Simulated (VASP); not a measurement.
# SnSeS in VASP: further runs

SnSeS is run at these levels: PBE+D3(BJ); tasks: relaxation of the atoms, single point.

Program: VASP 6.6.1. These are calculated values, not measurements. Logs are shortened: lines on timing, memory, paths and dates and some standing lists are left out, and cuts for length are marked.

## 1. The cell of the first run

The cell holds a slab with vacuum, 3 atoms: a = 3.932 Å, b = 3.793 Å, c = 32.000 Å, α = 90.00°, β = 90.00°, γ = 121.22°.

## 2. Relaxation of the atoms, PBE+D3(BJ) (strain along x +0.050)

INCAR reads:

```
SYSTEM = SnSeS
  PREC = Accurate
  ENCUT = 520
  EDIFF = 1E-6
  ISMEAR = 0
  SIGMA = 0.02
  LREAL = .False.
  LASPH = .True.
  NELM = 100
  ALGO = Normal
  ISIF = 2
  LWAVE = .False.
  LCHARG = .False.
  LDIPOL = .True.
  IDIPOL = 3
  DIPOL = 0.5 0.5 0.500
  GGA = PE
  IVDW = 12
  IBRION = 2
  NSW = 60
  EDIFFG = -0.01
```

KPOINTS reads:

```
regular mesh
0
Gamma
  9 9 1
  0 0 0
```

POSCAR reads:

```
SnSeS
1.0
    3.9323763895      0.0000000000      0.0000000000
   -1.9661881948      3.2433693815      0.0000000000
    0.0000000000      0.0000000000     32.0000000000
Sn S Se
1 1 1
Direct
    0.0000000000      0.0000000000      0.5016379067
    0.3333333333      0.6666666667      0.5473668181
    0.6666666667      0.3333333333      0.4509952752
```

Potentials or basis: VASP PAW PBE potentials, release 64 (Sn_d, S, Se).

Started as:

```sh
> cat potpaw_PBE.64/Sn_d/POTCAR potpaw_PBE.64/S/POTCAR potpaw_PBE.64/Se/POTCAR > POTCAR
> mpirun -np 1 vasp_std > vasp.out
```

OUTCAR:

```text
SYSTEM = SnSeS
   PREC = Accurate
   ENCUT = 520
   EDIFF = 1E-6
   ISMEAR = 0
   LREAL = .False.
   LASPH = .True.
   NELM = 100
   ISIF = 2
   GGA = PE
   IVDW = 12
   IBRION = 2
   NSW = 60
   EDIFFG = -0.01
 IVDW          = 12

 ion  position               nearest neighbor table
   1  0.000  0.000  0.502-   2 2.61   2 2.68   2 2.68   3 2.70   3 2.77   3 2.77
   2  0.333  0.667  0.547-   1 2.61   1 2.68   1 2.68
   3  0.667  0.333  0.451-   1 2.70   1 2.77   1 2.77

  Warning from LATTYP: Monoclinic adjustment (A1->A3, A2->A1, A3->A2)!
  LATTYP: Found a base centered orthorhombic cell.
 ALAT       =     3.9323763895
 B/A-ratio  =     1.6495721977
 C/A-ratio  =     8.1375730170

  Lattice vectors:

 A1 = (   1.9661881948,  -3.2433693815,   0.0000000000)
 A2 = (   1.9661881947,   3.2433693815,   0.0000000000)
 A3 = (   0.0000000000,   0.0000000000,  32.0000000000)

Analysis of symmetry for initial positions (statically):
=====================================================================
 Subroutine PRICEL returns:
 Original cell was already a primitive cell.

 Routine SETGRP: Setting up the symmetry group for a
 base centered orthorhombic supercell.

 Subroutine GETGRP returns: Found  2 space group operations
 (whereof  2 operations were pure point group operations)
 out of a pool of  8 trial point group operations.

The static configuration has the point symmetry C_1h.

Analysis of symmetry for dynamics (positions and initial velocities):
=====================================================================
 Subroutine PRICEL returns:
 Original cell was already a primitive cell.

 Routine SETGRP: Setting up the symmetry group for a
 base centered orthorhombic supercell.

 Subroutine GETGRP returns: Found  2 space group operations
 (whereof  2 operations were pure point group operations)
 out of a pool of  8 trial point group operations.

The dynamic configuration has the point symmetry C_1h.

 Subroutine INISYM returns: Found  2 space group operations
 (whereof  2 operations are pure point group operations),
 and found     1 'primitive' translations

----------------------------------------------------------------------------------------

                                     Primitive cell

  volume of cell :     408.1328

  direct lattice vectors                    reciprocal lattice vectors
     3.932376389  0.000000000  0.000000000     0.254299157  0.154160671  0.000000000
    -1.966188195  3.243369381  0.000000000     0.000000000  0.308321342  0.000000000
     0.000000000  0.000000000 32.000000000     0.000000000  0.000000000  0.031250000

  length of vectors
     3.932376389  3.792801203 32.000000000     0.297377830  0.308321342  0.031250000

  position of ions in fractional coordinates (direct lattice)
     0.000000000  0.000000000  0.501637907
     0.333333333  0.666666667  0.547366818
     0.666666667  0.333333333  0.450995275

  ion indices of the primitive-cell ions
   primitive index   ion index
                 1           1
                 2           2
                 3           3

----------------------------------------------------------------------------------------

 KPOINTS: regular mesh

Automatic generation of k-mesh.
 Grid dimensions read from file:
 generate k-points for:    9    9    1

 Generating k-lattice:

  Cartesian coordinates                     Fractional coordinates (reciprocal lattice)
     0.028255462  0.017128963  0.000000000     0.111111111  0.000000000  0.000000000
     0.000000000  0.034257927  0.000000000     0.000000000  0.111111111  0.000000000
     0.000000000  0.000000000  0.031250000     0.000000000  0.000000000  1.000000000

  Length of vectors
     0.033041981  0.034257927  0.031250000

  Shift w.r.t. Gamma in fractional coordinates (k-lattice)
     0.000000000  0.000000000  0.000000000

 Subroutine IBZKPT returns following result:
 ===========================================

 Found     25 irreducible k-points:

 Following reciprocal coordinates:
            Coordinates               Weight
  0.000000  0.000000  0.000000      1.000000
  0.111111  0.000000  0.000000      4.000000
  0.222222  0.000000  0.000000      4.000000
  0.333333  0.000000  0.000000      4.000000
  0.444444  0.000000  0.000000      4.000000
  0.000000  0.111111  0.000000      2.000000
[... 16 lines left out ...]
  0.333333  0.333333  0.000000      2.000000
  0.000000  0.444444  0.000000      2.000000
   k-points           NKPTS =     25   k-points in BZ     NKDIM =     25   number of bands    NBANDS=     17
   number of dos      NEDOS =    301   number of ions     NIONS =      3
   total plane-waves  NPLWV = 201600
   dimension x,y,z NGX =    30 NGY =   28 NGZ =  240
   dimension x,y,z NGXF=    60 NGYF=   56 NGZF=  480
   ions per type =               1   1   1
   NGX,Y,Z   is equivalent  to a cutoff of  12.68, 12.27, 12.47 a.u.
   NGXF,Y,Z  is equivalent  to a cutoff of  25.37, 24.55, 24.94 a.u.
 SYSTEM =  SnSeS
   PREC   = accura    normal or accurate (medium, high low for compatibility)
   ISTART =      0    job   : 0-new  1-cont  2-samecut
   ICHARG =      2    charge: 1-file 2-atom 10-const
   ISPIN  =      1    spin polarized calculation?
   LNONCOLLINEAR =      F non collinear calculations
   LSORBIT =      F    spin-orbit coupling
   LASPH  =      T    aspherical Exc in radial PAW
   ENCUT  =  520.0 eV  38.22 Ry    6.18 a.u.   7.31  7.05 59.50*2*pi/ulx,y,z
   NELM   =    100;   NELMIN=  2; NELMDL= -5     # of ELM steps
   EDIFF  = 0.1E-05   stopping-criterion for ELM
   LREAL  =      F    real-space projection
   EDIFFG = -.1E-01   stopping-criterion for IOM
   NSW    =     60    number of steps for IOM
   IBRION =      2    ionic relax: 0-MD 1-quasi-New 2-CG
   NFREE  =      1    steps in history (QN), initial steepest desc. (CG)
   ISIF   =      2    stress and relaxation
   ISYM   =      2    0-nonsym 1-usesym 2-fastsym
   POTIM  = 0.5000    time-step for ionic-motion
   TEBEG  =    0.0;   TEEND  =   0.0 temperature during run
   PSTRESS=    0.0 pullay stress
   NELECT =      26.0000    total number of electrons
   NUPDOWN=      -1.0000    fix difference up-down
   EMIN   =  10.00;   EMAX   =-10.00  energy-range for DOS
   EFERMI =   0.00;   METHOD = LEGACY
   ISMEAR =     0;   SIGMA  =   0.02  broadening in eV -4-tet -1-fermi 0-gaus
   EFERMI_NEDOS =   21; number of points for ismear=-14 and -15
   IALGO  =     38    algorithm
   IMIX   =      4    mixing-type and parameters
     AMIX     =   0.40;   BMIX     =  1.00
     AMIX_MAG =   1.60;   BMIX_MAG =  1.00
  volume/ion in A,a.u.               =     136.04       918.07
  Fermi-wavevector in a.u.,A,eV,Ry     =   0.653831  1.235561  5.816421  0.427495
  Thomas-Fermi vector in A             =   1.724196
   LORBIT       =      0    0 simple, 1 ext, 2 COOP (PROOUT), +10 PAW based schemes
   GGA     = PE    functional components
   LHFCALC =     F    Hartree Fock is set to
   AEXX    =    0.0000 exact exchange contribution
   IVDW    =    12    specifies the selected vdW correction
   LEPSILON=     F    determine dielectric tensor
   LRPA    =     F    only Hartree local field effects (RPA)
 conjugate gradient relaxation of ions
 non-spin polarized calculation
 Gauss-broadening in eV      SIGMA  =   0.02
  energy-cutoff  :      520.00
  volume of cell :      408.13
 maximum number of plane-waves:     11046
 NGX is ok and might be reduce to    30
   NGX = 15   NGY = 15   NGZ =119

--------------------------------------- Ionic step        1  -------------------------------------------

 number of electron      25.9999998 magnetization

 Free energy of the ion-electron system (eV)
  ---------------------------------------------------
  ext. energy  EPLUGINS =         0.00000000
  ---------------------------------------------------
  free energy    TOTEN  =       -12.46081025 eV

  energy without entropy =      -12.46081025  energy(sigma->0) =      -12.46081025

------------------------ aborting loop because EDIFF is reached ----------------------------------------

 Edisp (eV)   -0.68956

 E8    (eV) :    -0.3128

  FORCE on cell =-STRESS in cart. coord.  units (eV):
  Direction    XX          YY          ZZ          XY          YZ          ZX
  --------------------------------------------------------------------------------------
  -------------------------------------------------------------------------------------
  Total      -2.56037    -0.97512    -0.86765     0.00000    -0.02533     0.00000
  in kB     -10.05106    -3.82796    -3.40607     0.00000    -0.09944     0.00000
  external pressure =       -5.76 kB  Pullay stress =        0.00 kB
[... 104 lines left out ...]
  energy  without entropy=      -13.1590666776  energy(sigma->0) =      -13.15906668

--------------------------------------- Ionic step        4  -------------------------------------------

 number of electron      25.9999996 magnetization

 dipolmoment           0.000000      0.000000      0.021864 electrons x Angstroem

 Free energy of the ion-electron system (eV)
  ---------------------------------------------------
  ext. energy  EPLUGINS =         0.00000000
  ---------------------------------------------------
  free energy    TOTEN  =       -12.46498910 eV

  energy without entropy =      -12.46498910  energy(sigma->0) =      -12.46498910

 E-fermi :  -4.2854     XC(G=0):  -2.0661

 val. band max:       -4.3846540884   @ k =   0.0000   0.0000   0.0000
 cond. band min:      -3.5494228590   @ k =   0.0000   0.4444   0.0000
 fundamental gap:      0.8352312295
 Fermi energy:        -4.2854074110

 k-point     1 :       0.0000    0.0000    0.0000
  band No.  band energies     occupation
      1     -25.5048      2.00000
      2     -25.4874      2.00000
      3     -25.4712      2.00000
      4     -25.4600      2.00000
      5     -25.4464      2.00000
      6     -17.7275      2.00000
[... 9 lines left out ...]
     16       0.0633      0.00000
     17       0.6030      0.00000
[... 443 lines left out ...]
      1     -25.5401      2.00000
      2     -25.4839      2.00000
      3     -25.4839      2.00000
      4     -25.4354      2.00000
      5     -25.4203      2.00000
      6     -16.2501      2.00000
[... 9 lines left out ...]
     16       1.3807      0.00000
     17       1.4742      0.00000

 [... further k-points ...]

------------------------ aborting loop because EDIFF is reached ----------------------------------------

 vacuum level on the upper side and lower side of the slab       (xc-potential included)         0.147        -0.158

 Edisp (eV)   -0.69409

 E8    (eV) :    -0.3149

  FORCE on cell =-STRESS in cart. coord.  units (eV):
  Direction    XX          YY          ZZ          XY          YZ          ZX
  --------------------------------------------------------------------------------------
  -------------------------------------------------------------------------------------
  Total      -2.20374    -0.63263    -0.01793     0.00000     0.00533    -0.00000
  in kB      -8.65106    -2.48346    -0.07040     0.00000     0.02091    -0.00000
  external pressure =       -3.73 kB  Pullay stress =        0.00 kB
[... 18 lines left out ...]
  FREE ENERGIE OF THE ION-ELECTRON SYSTEM (eV)
  ---------------------------------------------------
  free  energy   TOTEN  =       -13.1590819326 eV

  energy  without entropy=      -13.1590819326  energy(sigma->0) =      -13.15908193

 reached required accuracy - stopping structural energy minimisation

 vacuum level on the upper side and lower side of the slab         2.054         1.744
```

It took 5 min on 1 thread of Intel Xeon 6975P-C (Granite Rapids), shared host; peak memory 0.65 GiB.

What came out:

```yaml
Free_energy: -13.1591 eV
Energy_gained_by_relaxing: 2.9 meV/atom
Ionic_steps: 4
Largest_force_after_relaxing: 0.009 eV/Å
Band_gap_on_the_k_mesh: 0.84 eV (least direct gap 1.42 eV)
Dispersion_energy_per_atom: -0.231 eV
```

Forces in eV/Å, atoms in the order of the input:
```
Sn   0.000  0.002 -0.009
S    0.000  0.001  0.004
Se   0.000 -0.003  0.005
```

Step by step:
| step | energy change (eV) | largest force (eV/Å) | pressure (GPa) |
| --- | --- | --- | --- |
| 1 | 0.0000 | 0.2792 | -0.58 |
| 2 | -0.0059 | 0.1580 | -0.49 |
| 3 | -0.0087 | 0.0153 | -0.38 |
| 4 | -0.0087 | 0.0093 | -0.37 |

Final structure:
```
Sn S Se
1.0
     3.93238    0.00000    0.00000
    -1.96619    3.24337    0.00000
     0.00000    0.00000   32.00000
Sn S Se
1 1 1
Direct
  0.00079 0.00159 0.50165
  0.33277 0.66555 0.54640
  0.66643 0.33287 0.45194
```

Levels at points of the mesh, in eV from the valence-band top:
| k point | band 9 | band 10 | band 11 | band 12 | band 13 | band 14 | band 15 | band 16 | band 17 |
| --- | --- | --- | --- | --- | --- | --- | --- | --- | --- |
| (0.00, 0.00, 0.00) | -1.06 | -1.02 | -0.78 | -0.22 | 0.00 | 1.51 | 3.05 | 4.45 | 4.99 |

Caveat: the cell differs from its parent crystal (strain along x +0.050); spin-orbit coupling is left out, which moves the levels of the heavy elements.

## 3. Single point, PBE+D3(BJ) (biaxial strain -0.020, then relaxed in part)

INCAR reads:

```
PREC = Accurate
ENCUT = 400
EDIFF = 1E-6
ISMEAR = 0
SIGMA = 0.02
LREAL = False
LASPH = True
NELM = 120
ALGO = Normal
ISIF = 2
LWAVE = False
LCHARG = False
LDIPOL = True
IDIPOL = 3
DIPOL = 0.5 0.5 0.500
GGA = PE
IVDW = 12
NBANDS = 20
GGA_COMPAT = False
NELMDL = -8
```

KPOINTS reads:

```
regular mesh
0
Gamma
  9 9 1
```

POSCAR reads:

```
SnSeS
1.0
    3.6702180094      0.0000000000      0.0000000000
   -1.8351090047      3.1785020336      0.0000000000
    0.0000000000      0.0000000000     32.0000000000
Sn S Se
1 1 1
Direct
    0.0000000000      0.0000000000      0.5016463189
    0.3333333333      0.6666666667      0.5481337164
    0.6666666667      0.3333333333      0.4502199647
```

Potentials or basis: VASP PAW PBE potentials, release 64 (Sn_d, S, Se).

Started as:

```sh
> cat potpaw_PBE.64/Sn_d/POTCAR potpaw_PBE.64/S/POTCAR potpaw_PBE.64/Se/POTCAR > POTCAR
> mpirun -np 1 vasp_std > vasp.out
```

Run time: 2.7 min. Hardware: 1 thread of Intel Xeon 8481C, shared host; peak memory 0.37 GiB.

It converged, with:

| Quantity | Value |
| --- | --- |
| Free energy | -13.1882 eV |
| Largest force | 0.013 eV/Å |
| Band gap on the k mesh | 0.85 eV (least direct gap 1.42 eV) |
| Dispersion energy per atom | -0.251 eV |

Forces on the atoms (eV/Å):
```
Sn   0.000  0.000  0.012
S    0.000  0.000  0.001
Se   0.000  0.000 -0.013
```

Levels at points of the mesh, in eV from the valence-band top:
| k point | band 9 | band 10 | band 11 | band 12 | band 13 | band 14 | band 15 | band 16 | band 17 | band 18 |
| --- | --- | --- | --- | --- | --- | --- | --- | --- | --- | --- |
| (0.00, 0.00, 0.00) | -1.64 | -1.01 | -1.01 | 0.00 | 0.00 | 1.81 | 3.40 | 4.87 | 4.87 | 5.38 |

Caveat: the cell differs from its parent crystal (biaxial strain -0.020, then relaxed in part); spin-orbit coupling is left out, which moves the levels of the heavy elements.

(Part 1 of 2 ends here.)
